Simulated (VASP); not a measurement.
# Si2W (P4/mmm) in VASP: further runs, part 3 of 3

VASP 6.6.1.

## Step 6: Relaxation of cell and atoms, PBE

This run uses another cell than the first one, of 17.24 Å³/atom.

Contents of INCAR:

```
SYSTEM = Si2W
PREC = Accurate
ENCUT = 500
EDIFF = 1E-7
ISMEAR = 0
SIGMA = 0.1
LREAL = .False.
LASPH = .True.
NELM = 120
ALGO = Normal
ISIF = 3
LWAVE = .False.
LCHARG = .False.
GGA = PE
IBRION = 2
NSW = 100
EDIFFG = -0.01
GGA_COMPAT = .False.
NELMIN = 4
```

Contents of KPOINTS:

```
regular mesh
0
Gamma
  12 12 16
  0 0 0
```

Contents of POSCAR:

```
Si2W
1.0
    4.2888390295      0.0000000000      0.0000000000
    0.0000000000      4.2888390295      0.0000000000
    0.0000000000      0.0000000000      2.8115310516
Si W
2 1
Direct
    0.0000000000      0.5000000000      0.5000000000
    0.5000000000      0.0000000000      0.5000000000
    0.0000000000      0.0000000000      0.0000000000
```

Potentials or basis: VASP PAW PBE potentials, release 64 (Si, W_sv).

The run is started by

```console
> cat potpaw_PBE.64/Si/POTCAR potpaw_PBE.64/W_sv/POTCAR > POTCAR
> mpirun -np 1 vasp_std > vasp.out
```

OUTCAR:

```text
SYSTEM = Si2W
   PREC = Accurate
   ENCUT = 500
   EDIFF = 1E-7
   ISMEAR = 0
   LREAL = .False.
   LASPH = .True.
   NELM = 120
   ISIF = 3
   GGA = PE
   IBRION = 2
   NSW = 100
   EDIFFG = -0.01
   NELMIN = 4

 ion  position               nearest neighbor table
   1  0.000  0.500  0.500-   3 2.56   3 2.56   3 2.56   3 2.56   2 3.03   2 3.03   2 3.03   2 3.03

   2  0.500  0.000  0.500-   3 2.56   3 2.56   3 2.56   3 2.56   1 3.03   1 3.03   1 3.03   1 3.03

   3  0.000  0.000  0.000-   1 2.56   2 2.56   1 2.56   2 2.56   1 2.56   1 2.56   2 2.56   2 2.56

  LATTYP: Found a simple tetragonal cell.
 ALAT       =     4.2888390295
 C/A-ratio  =     0.6555459490

  Lattice vectors:

 A1 = (   4.2888390295,   0.0000000000,   0.0000000000)
 A2 = (   0.0000000000,   4.2888390295,   0.0000000000)
 A3 = (   0.0000000000,   0.0000000000,   2.8115310516)

Analysis of symmetry for initial positions (statically):
=====================================================================
 Subroutine PRICEL returns:
 Original cell was already a primitive cell.

 Routine SETGRP: Setting up the symmetry group for a
 simple tetragonal supercell.

 Subroutine GETGRP returns: Found 16 space group operations
 (whereof 16 operations were pure point group operations)
 out of a pool of 16 trial point group operations.

The static configuration has the point symmetry D_4h.

Analysis of symmetry for dynamics (positions and initial velocities):
=====================================================================
 Subroutine PRICEL returns:
 Original cell was already a primitive cell.

 Routine SETGRP: Setting up the symmetry group for a
 simple tetragonal supercell.

 Subroutine GETGRP returns: Found 16 space group operations
 (whereof 16 operations were pure point group operations)
 out of a pool of 16 trial point group operations.

The dynamic configuration has the point symmetry D_4h.

 Subroutine INISYM returns: Found 16 space group operations
 (whereof 16 operations are pure point group operations),
 and found     1 'primitive' translations

----------------------------------------------------------------------------------------

                                     Primitive cell

  volume of cell :      51.7157

  direct lattice vectors                    reciprocal lattice vectors
     4.288839030  0.000000000  0.000000000     0.233163332  0.000000000  0.000000000
     0.000000000  4.288839030  0.000000000     0.000000000  0.233163332  0.000000000
     0.000000000  0.000000000  2.811531052     0.000000000  0.000000000  0.355678092

  length of vectors
     4.288839030  4.288839030  2.811531052     0.233163332  0.233163332  0.355678092

  position of ions in fractional coordinates (direct lattice)
     0.000000000  0.500000000  0.500000000
     0.500000000  0.000000000  0.500000000
     0.000000000  0.000000000  0.000000000

  ion indices of the primitive-cell ions
   primitive index   ion index
                 1           1
                 2           2
                 3           3

----------------------------------------------------------------------------------------

[... 61 lines left out ...]
   ISTART =      0    job   : 0-new  1-cont  2-samecut
   ICHARG =      2    charge: 1-file 2-atom 10-const
   ISPIN  =      1    spin polarized calculation?
   LNONCOLLINEAR =      F non collinear calculations
   LSORBIT =      F    spin-orbit coupling
   LASPH  =      T    aspherical Exc in radial PAW
   ENCUT  =  500.0 eV  36.75 Ry    6.06 a.u.   7.82  7.82  5.13*2*pi/ulx,y,z
   NELM   =    120;   NELMIN=  4; NELMDL= -5     # of ELM steps
   EDIFF  = 0.1E-06   stopping-criterion for ELM
   LREAL  =      F    real-space projection
   EDIFFG = -.1E-01   stopping-criterion for IOM
   NSW    =    100    number of steps for IOM
   IBRION =      2    ionic relax: 0-MD 1-quasi-New 2-CG
   NFREE  =      1    steps in history (QN), initial steepest desc. (CG)
   ISIF   =      3    stress and relaxation
   ISYM   =      2    0-nonsym 1-usesym 2-fastsym
   POTIM  = 0.5000    time-step for ionic-motion
   TEBEG  =    0.0;   TEEND  =   0.0 temperature during run
   PSTRESS=    0.0 pullay stress
   NELECT =      22.0000    total number of electrons
   NUPDOWN=      -1.0000    fix difference up-down
   EMIN   =  10.00;   EMAX   =-10.00  energy-range for DOS
   EFERMI =   0.00;   METHOD = LEGACY
   ISMEAR =     0;   SIGMA  =   0.10  broadening in eV -4-tet -1-fermi 0-gaus
   EFERMI_NEDOS =   21; number of points for ismear=-14 and -15
   IALGO  =     38    algorithm
   IMIX   =      4    mixing-type and parameters
     AMIX     =   0.40;   BMIX     =  1.00
     AMIX_MAG =   1.60;   BMIX_MAG =  1.00
  volume/ion in A,a.u.               =      17.24       116.33
  Fermi-wavevector in a.u.,A,eV,Ry     =   1.231237  2.326700 20.625672  1.515944
  Thomas-Fermi vector in A             =   2.366054
   LORBIT       =      0    0 simple, 1 ext, 2 COOP (PROOUT), +10 PAW based schemes
   GGA     = PE    functional components
   LHFCALC =     F    Hartree Fock is set to
   AEXX    =    0.0000 exact exchange contribution
   IVDW    =     0    specifies the selected vdW correction
   LEPSILON=     F    determine dielectric tensor
   LRPA    =     F    only Hartree local field effects (RPA)
 conjugate gradient relaxation of ions
 non-spin polarized calculation
 Gauss-broadening in eV      SIGMA  =   0.10
  energy-cutoff  :      500.00
  volume of cell :       51.72
 maximum number of plane-waves:      1336
 NGX is ok and might be reduce to    32
   NGX = 15   NGY = 15   NGZ = 11

--------------------------------------- Ionic step        1  -------------------------------------------

 number of electron      21.9999999 magnetization

 Free energy of the ion-electron system (eV)
  ---------------------------------------------------
  ext. energy  EPLUGINS =         0.00000000
  ---------------------------------------------------
  free energy    TOTEN  =       -22.68706297 eV

  energy without entropy =      -22.67804109  energy(sigma->0) =      -22.68255203

------------------------ aborting loop because EDIFF is reached ----------------------------------------

  FORCE on cell =-STRESS in cart. coord.  units (eV):
  Direction    XX          YY          ZZ          XY          YZ          ZX
  --------------------------------------------------------------------------------------
  -------------------------------------------------------------------------------------
  Total        0.8068062      0.8068062     -1.2665390      0.0000000      0.0000000      0.0000000
  in kB       24.9952476     24.9952476    -39.2379915      0.0000000      0.0000000      0.0000000
  external PRESSURE =       3.5841679 kB  Pullay stress =       0.0000000 kB
[... 246 lines left out ...]
--------------------------------------- Ionic step        8  -------------------------------------------

 number of electron      22.0000006 magnetization

 Free energy of the ion-electron system (eV)
  ---------------------------------------------------
  ext. energy  EPLUGINS =         0.00000000
  ---------------------------------------------------
  free energy    TOTEN  =       -22.77720274 eV

  energy without entropy =      -22.77034403  energy(sigma->0) =      -22.77377338

 E-fermi :   8.7098     XC(G=0): -11.0104

 val. band max:        8.6975863796   @ k =   0.2500   0.0833   0.1250
 cond. band min:       8.7230646817   @ k =   0.2500   0.1667   0.2500
 fundamental gap:      0.0254783020
 Fermi energy:         8.7097909618

 k-point     1 :       0.0000    0.0000    0.0000
  band No.  band energies     occupation
      1     -65.4744      2.00000
      2     -29.7880      2.00000
      3     -29.7880      2.00000
      4     -29.2718      2.00000
      5      -3.7692      2.00000
      6      -0.2296      2.00000
      7       3.9395      2.00000
      8       4.7954      2.00000
      9       4.7954      2.00000
     10       6.6152      2.00000
     11      10.1806      0.00000
     12      10.1806      0.00000
     13      10.4227      0.00000
     14      10.4227      0.00000
[... 401 lines left out ...]
      2     -29.7966      2.00000
      3     -29.7948      2.00000
      4     -29.2718      2.00000
      5      -1.7225      2.00000
      6      -0.7407      2.00000
      7       1.4251      2.00000
      8       2.9135      2.00000
      9       5.3610      2.00000
     10       5.8630      2.00000
     11       9.7595      0.00000
     12       9.8436      0.00000
     13      10.1277      0.00000
     14      11.3732      0.00000
     15      14.6320      0.00000

 [... further k-points ...]

------------------------ aborting loop because EDIFF is reached ----------------------------------------

  FORCE on cell =-STRESS in cart. coord.  units (eV):
  Direction    XX          YY          ZZ          XY          YZ          ZX
  --------------------------------------------------------------------------------------
  -------------------------------------------------------------------------------------
  Total        0.0020219      0.0020219     -0.0107381      0.0000000      0.0000000      0.0000000
  in kB        0.0617210      0.0617210     -0.3277940      0.0000000      0.0000000      0.0000000
  external PRESSURE =      -0.0681173 kB  Pullay stress =       0.0000000 kB
[... 18 lines left out ...]
  FREE ENERGIE OF THE ION-ELECTRON SYSTEM (eV)
  ---------------------------------------------------
  free  energy   TOTEN  =       -22.7772027359 eV

  energy  without entropy=      -22.7703440286  energy(sigma->0) =      -22.77377338

 reached required accuracy - stopping structural energy minimisation
```

OSZICAR:

```text
N       E                     dE             d eps       ncg     rms          rms(c)
DAV:   1     0.125756219712E+03    0.12576E+03   -0.10819E+04  7576   0.139E+03
DAV:   2    -0.193408876686E+02   -0.14510E+03   -0.14318E+03  8995   0.342E+02
DAV:   3    -0.233850824705E+02   -0.40442E+01   -0.39287E+01  9996   0.509E+01
[... 70 lines left out ...]
DAV:   2    -0.227772412278E+02    0.13062E-03   -0.69700E-04  8764   0.184E-01    0.393E-02
DAV:   3    -0.227772126999E+02    0.28528E-04   -0.74618E-05  8666   0.609E-02    0.173E-02
DAV:   4    -0.227772026611E+02    0.10039E-04   -0.30595E-05  9177   0.409E-02    0.426E-03
DAV:   5    -0.227772026800E+02   -0.18978E-07   -0.12337E-06  8435   0.891E-03    0.193E-03
DAV:   6    -0.227772027359E+02   -0.55817E-07   -0.70942E-08  4928   0.203E-03
   8 F= -.22777203E+02 E0= -.22773773E+02  d E =-.183125E-04
```

CONTCAR:

```text
Si2W
   1.00000000000000
     4.4218089992054450    0.0000000000000000    0.0000000000000000
    -0.0000000000000000    4.4218089992054450    0.0000000000000000
    -0.0000000000000000    0.0000000000000000    2.6843443169796859
  Si              W
     2     1
Direct
     0.0000000000000000    0.5000000000000000    0.5000000000000000
     0.5000000000000000    0.0000000000000000    0.5000000000000000
     1.0000000000000000    0.0000000000000000    1.0000000000000000

  0.00000000E+00  0.00000000E+00  0.00000000E+00
  0.00000000E+00  0.00000000E+00  0.00000000E+00
  0.00000000E+00  0.00000000E+00  0.00000000E+00
```

Run time: 6.7 min. Hardware: 1 thread of Intel Xeon Platinum 8488C (Sapphire Rapids), shared host; peak memory 0.31 GiB.

What came out:

```
Free energy                           : -22.7772 eV
Relaxed volume                        : 17.50 Å³/atom
Relaxed cell                          : a = 4.422 Å, b = 4.422 Å, c = 2.684 Å, α = 90.00°, β = 90.00°, γ = 90.00°
Space group after relaxing (to 0.1 Å) : P4/mmm (No. 123)
Energy gained by relaxing             : 30.0 meV/atom
Ionic steps                           : 8
Pressure after relaxing               : 0.0 GPa
Band gap on the k mesh                : zero (bands 11 and 12 overlap by 3.19 eV)
```

Step by step:
```csv
step,energy change (eV),largest force (eV/Å),pressure (GPa),volume (Å³)
1,0.0000,0.0000,0.36,51.72
2,-0.0527,0.0000,0.23,51.99
3,-0.0898,0.0000,0.59,52.27
4,-0.0897,0.0000,0.61,52.28
5,-0.0883,0.0000,-1.25,52.95
6,-0.0901,0.0000,0.01,52.49
7,-0.0901,0.0000,0.01,52.49
8,-0.0901,0.0000,-0.01,52.49
```

Final structure:
```
Si W
1.0
     4.42181    0.00000    0.00000
     0.00000    4.42181    0.00000
     0.00000    0.00000    2.68434
Si W
2 1
Direct
  0.00000 0.50000 0.50000
  0.50000 0.00000 0.50000
  0.00000 0.00000 0.00000
```

Levels at points of the mesh, in eV from the Fermi level:
```csv
k point,band 9,band 10,band 11,band 12,band 13,band 14
"(0.00, 0.00, 0.00)",-3.91,-2.09,1.47,1.47,1.71,1.71
"(0.50, 0.00, 0.00)",-3.10,-2.54,-1.57,0.99,1.50,3.23
"(0.50, 0.50, 0.00)",-3.40,-2.85,1.03,1.03,1.97,3.75
"(0.00, 0.00, 0.50)",-5.13,-2.98,-0.02,2.98,2.98,3.41
"(0.50, 0.00, 0.50)",-4.31,-1.38,-0.71,0.82,1.06,1.10
"(0.50, 0.50, 0.50)",-2.90,-1.97,-1.76,-1.72,-1.14,1.86
```

Caveat: spin-orbit coupling is left out, which moves the levels of the heavy elements.

## Step 7: The runs side by side

| task | cell | k mesh | gap on the mesh (eV) | pressure (GPa) | relaxed volume (Å³/atom) |
| --- | --- | --- | --- | --- | --- |
| single point | a = 4.051, b = 4.051, c = 2.669 Å, 3 atoms | 4 × 4 × 6 | none | 34.9 | - |
| single point | a = 4.289, b = 4.289, c = 2.812 Å, 3 atoms | 4 × 4 × 6 | none | 0.2 | - |
| relaxation of cell and atoms | relaxed from a = 4.051, b = 4.051, c = 2.669 Å, 3 atoms | 4 × 4 × 6 | none | 0.0 | 17.26 |
| single point | a = 4.421, b = 4.421, c = 2.683 Å, 3 atoms | 12 × 12 × 16 | none | 0.1 | - |
| relaxation of cell and atoms | relaxed from a = 4.289, b = 4.289, c = 2.812 Å, 3 atoms | 12 × 12 × 16 | none | 0.0 | 17.50 |

Alike in all rows: level PBE; potentials or basis VASP PAW PBE potentials, release 64 (Si, W_sv); no spin polarisation; cutoff (eV) 500; smearing gaussian 0.1 eV.

Caveats: some runs use coarse meshes; spin-orbit coupling is left out, which moves the levels of the heavy elements; the volume moved by over 15 % at a fixed basis, so the end points are rough (at least some runs).

Total energies depend on the potentials used, so only differences within one code and one set of settings carry meaning.
